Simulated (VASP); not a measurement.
A run of VASP 6.6.1 is set up as follows.

The input POSCAR:

```
Hf31BO64
1.0
   10.5886410459      0.0000000000      0.0000000000
    5.2943205230     10.1394069561      0.0000000000
    0.0000000000      0.0000000000     10.2034546658
Hf O B
31 64 1
Direct
    0.1993171640      0.6310985096      0.1179063980
    0.4537794648      0.1320720894      0.1208381594
    0.1663213731      0.1322719014      0.3723848884
    0.4132019064      0.6361770012      0.3667914042
    0.0860185609      0.3641995299      0.1201110179
    0.3308053767      0.8684356554      0.1189095482
    0.0481490394      0.8683133861      0.3693021902
    0.3049170519      0.3613109538      0.3746685501
    0.2017405869      0.6294476103      0.6140723974
    0.4497733103      0.1364031440      0.6187970214
    0.1663786339      0.1323578487      0.8698201324
    0.4205913246      0.6340580384      0.8717194155
    0.0823135661      0.3653449442      0.6212025424
    0.3335481059      0.8687171997      0.6197698563
    0.0514715540      0.8650301138      0.8670462239
    0.3038334607      0.3625768337      0.8703772574
    0.7000012515      0.6289121892      0.1193302930
    0.9494020906      0.1325756480      0.1214442538
    0.6635876788      0.1388469890      0.3796317299
    0.9202072638      0.6291116346      0.3663046670
    0.5823578162      0.3652748348      0.1219534633
    0.8299384488      0.8698316561      0.1172393207
    0.5507031293      0.8677115017      0.3670291589
    0.8023842687      0.3603086005      0.3769283581
    0.7042945471      0.6402088217      0.6165391162
    0.9422921052      0.1360933382      0.6221113383
    0.6660800080      0.1363547926      0.8623290067
    0.9181357468      0.6311012865      0.8712620342
    0.8360003554      0.8663260691      0.6188637383
    0.5506526023      0.8681917354      0.8698435507
    0.7989690931      0.3595927762      0.8688042645
    0.1659393476      0.0348364935      0.1913051145
    0.4148921282      0.5343903534      0.1917684253
    0.0541054180      0.0306163286      0.4403197546
    0.2976678159      0.5360401400      0.4346289374
   -0.0038648903      0.7310254203      0.2417024069
    0.2504138269      0.2303536374      0.2472525967
    0.0240476085      0.7286269511      0.4930420457
    0.2639965072      0.2279642502      0.4977189343
    0.2542867653      0.7681022865      0.4931196024
    0.4894459551      0.2632247336      0.4907378191
    0.2280776531      0.7681435615      0.2433804232
    0.4813586698      0.2702703616      0.2442120577
    0.2002622004      0.4649116327      0.1890922276
    0.4490084107      0.9661605168      0.1911518291
    0.0853960119      0.4651003401      0.4427804625
    0.3346438931      0.9656367863      0.4417540924
    0.1648878980      0.0321161953      0.6941308341
    0.4353761753      0.5315221913      0.6761323994
    0.0507948612      0.0315310608      0.9434777182
    0.3037695163      0.5328410667      0.9364711285
    0.0005015805      0.7267491630      0.7432744709
    0.2421121315      0.2336487616      0.7464401685
    0.0217910721      0.7303184275      0.9925525730
    0.2716198886      0.2284960795      0.9962595604
    0.2532679090      0.7674765658      0.9936457655
    0.5028090174      0.2681737998      0.9972174346
    0.2360893207      0.7590384164      0.7434812772
    0.4761993085      0.2513577847      0.7570626005
    0.2055431364      0.4640992849      0.6898962128
    0.4490196238      0.9666548572      0.6937894396
    0.0843577876      0.4648030076      0.9423476669
    0.3342355063      0.9652673646      0.9408130351
    0.6666732566      0.0323951396      0.1961749035
    0.9159941028      0.5300915795      0.1899822047
    0.5566871564      0.0259063020      0.4447719620
    0.8028748959      0.5307632800      0.4434065185
    0.4939853803      0.7332725340      0.2430562296
    0.7453731164      0.2335492902      0.2473679865
    0.5221417467      0.7340342067      0.4938196241
    0.7777457789      0.2218042878      0.4890787261
    0.7578256369      0.7637057468      0.4940226397
    0.9993218074      0.2679824727      0.4970311906
    0.7290163715      0.7641694801      0.2438107454
    0.9783030894      0.2682562743      0.2479566238
    0.6909364017      0.4708678561      0.2065677269
    0.9499908878      0.9655715358      0.1906694636
    0.5759813840      0.4771894410      0.4739600974
    0.8355118958      0.9633941885      0.4410921638
    0.6697941507      0.0310389253      0.6899828667
    0.9130312557      0.5328191517      0.6932611137
    0.5553298291      0.0285355030      0.9480044490
    0.7995956902      0.5307639046      0.9404741251
    0.5012118900      0.7308324541      0.7440069054
    0.7742013636      0.2135646292      0.7570705589
    0.5201531079      0.7308265949      0.9940385424
    0.7684563086      0.2355072784      1.0021300497
    0.7538093899      0.7647397449      0.9952881662
    1.0010187836      0.2668009720      0.9955069878
    0.7313225631      0.7709158815      0.7448671016
    0.9788105208      0.2735029867      0.7437816058
    0.6842816690      0.4697518259      0.6807670528
    0.9582130999      0.9576628962      0.6869225065
    0.5854587204      0.4668365273      0.9435216383
    0.8352324886      0.9651737808      0.9394263635
    0.5631213140      0.4836268274      0.6107785916
```

File INCAR.step1:

```
SYSTEM = Hf31BO64
PREC = Accurate ; ENCUT = 580
ISMEAR = -1 ; SIGMA = 0.01
LREAL = Auto ; LASPH = .TRUE.
NELM = 120 ; NELECT = 698.0
NBANDS = 402 ; GGA = PE
ALGO = Normal ; EDIFF = 1E-5
LWAVE = .TRUE. ; LCHARG = .FALSE.
GGA_COMPAT = .FALSE. ; NCORE = 4
```

INCAR.step2

```
SYSTEM = Hf31BO64
PREC = Accurate ; ENCUT = 580
EDIFF = 1E-6 ; ISMEAR = -1
SIGMA = 0.01 ; LREAL = Auto
LASPH = .TRUE. ; NELM = 120
ALGO = Normal ; ISIF = 2
LWAVE = .FALSE. ; LCHARG = .TRUE.
METAGGA = R2SCAN ; LMIXTAU = .TRUE.
LELF = .TRUE. ; LVHAR = .TRUE.
NELECT = 698.0 ; NBANDS = 402
ISTART = 1 ; GGA_COMPAT = .FALSE.
NCORE = 4
```

File KPOINTS:

```
Automatic mesh
0
G
  1 1 1
  0 0 0
```

Potentials or basis: VASP PAW PBE potentials, release 64 (Hf_pv, O, B).

The run is started by

```bash
$ cat potpaw_PBE.64/Hf_pv/POTCAR potpaw_PBE.64/O/POTCAR potpaw_PBE.64/B/POTCAR > POTCAR
$ cp INCAR.step1 INCAR
$ mpirun -np 4 vasp_gam > vasp.out
$ cp INCAR.step2 INCAR
$ mpirun -np 4 vasp_gam > vasp.out
```

Problem. Predict the largest force.

Solution. 0.346 eV/Å.

Forces on the atoms (eV/Å):
```
Hf   0.055 -0.021 -0.060
Hf   0.087 -0.053 -0.098
Hf  -0.056 -0.039 -0.034
Hf  -0.136  0.035 -0.104
Hf   0.069  0.059 -0.095
Hf   0.078  0.037 -0.077
Hf  -0.075  0.074 -0.064
Hf   0.030 -0.015 -0.022
Hf   0.018 -0.014 -0.108
Hf   0.154  0.046 -0.037
Hf  -0.031 -0.023 -0.101
Hf  -0.074 -0.008 -0.007
Hf   0.033 -0.057 -0.053
Hf   0.073  0.069 -0.100
Hf  -0.099  0.043 -0.061
Hf  -0.001 -0.064 -0.146
Hf   0.084  0.001 -0.051
Hf   0.053 -0.021 -0.091
Hf  -0.017  0.011 -0.003
Hf  -0.072 -0.023 -0.060
Hf   0.053 -0.051 -0.069
Hf   0.076  0.043 -0.079
Hf  -0.064  0.057 -0.073
Hf   0.012 -0.058 -0.066
Hf   0.161  0.024 -0.121
Hf  -0.052  0.031 -0.032
Hf  -0.084  0.006 -0.186
Hf  -0.050 -0.030 -0.069
Hf   0.074  0.077 -0.075
Hf  -0.050  0.072 -0.061
Hf  -0.069 -0.097 -0.029
O   -0.022 -0.054  0.003
O   -0.017 -0.023  0.028
O    0.023 -0.053 -0.045
O    0.034 -0.013  0.054
O   -0.067  0.059  0.074
O   -0.059  0.097  0.060
O    0.093  0.077  0.071
O    0.047  0.085  0.041
O    0.079 -0.118  0.048
O   -0.192 -0.234 -0.167
O   -0.050 -0.093  0.079
O   -0.065 -0.075  0.048
O   -0.039  0.066 -0.037
O   -0.004  0.029  0.023
O    0.000  0.043  0.004
O    0.005  0.040  0.023
O    0.032 -0.048  0.033
O    0.018  0.157  0.031
O    0.012 -0.031  0.000
O    0.024 -0.027  0.031
O   -0.057  0.094  0.071
O   -0.110  0.099  0.073
O    0.077  0.066  0.060
O    0.059  0.100  0.071
O    0.076 -0.086  0.060
O    0.051 -0.062  0.100
O   -0.051 -0.084  0.069
O   -0.201 -0.172  0.170
O   -0.024  0.080  0.000
O   -0.038 -0.001  0.023
O    0.003  0.048  0.026
O    0.010  0.033  0.028
O   -0.043 -0.054 -0.060
O    0.001 -0.032  0.019
O   -0.038 -0.034 -0.021
O    0.003 -0.014  0.042
O   -0.095  0.085  0.081
O   -0.065  0.107  0.063
O    0.096  0.075  0.073
O    0.189 -0.027 -0.081
O    0.032 -0.131  0.111
O    0.034 -0.066  0.039
O   -0.087 -0.087  0.078
O   -0.074 -0.107  0.068
O    0.013  0.018 -0.031
O   -0.011  0.056  0.020
O    0.026  0.193 -0.095
O    0.054  0.001  0.047
O    0.022 -0.064  0.023
O   -0.018 -0.001 -0.005
O   -0.048 -0.052  0.019
O    0.011 -0.012  0.032
O   -0.062  0.078  0.072
O    0.100 -0.050  0.184
O    0.041  0.052  0.045
O    0.088  0.114  0.064
O    0.080 -0.083  0.050
O    0.076 -0.104  0.066
O   -0.090 -0.113  0.021
O   -0.062 -0.073  0.066
O    0.086  0.215 -0.021
O   -0.071  0.024  0.050
O    0.018  0.053 -0.002
O    0.031 -0.001  0.039
B   -0.062 -0.077  0.021
```

Caveat: the k points lie up to 0.67 Å⁻¹ apart; the cell carries a net charge on a neutralising background, which shifts energy and pressure; the PAW data sets were made with another functional, which shifts forces and pressure a little.

Cost: the r2SCAN single point behind this (96 atoms in its input) took 16 min on 4 MPI ranks of Intel Xeon Platinum 8259CL (Skylake/Cascade Lake). The host was shared with other jobs.
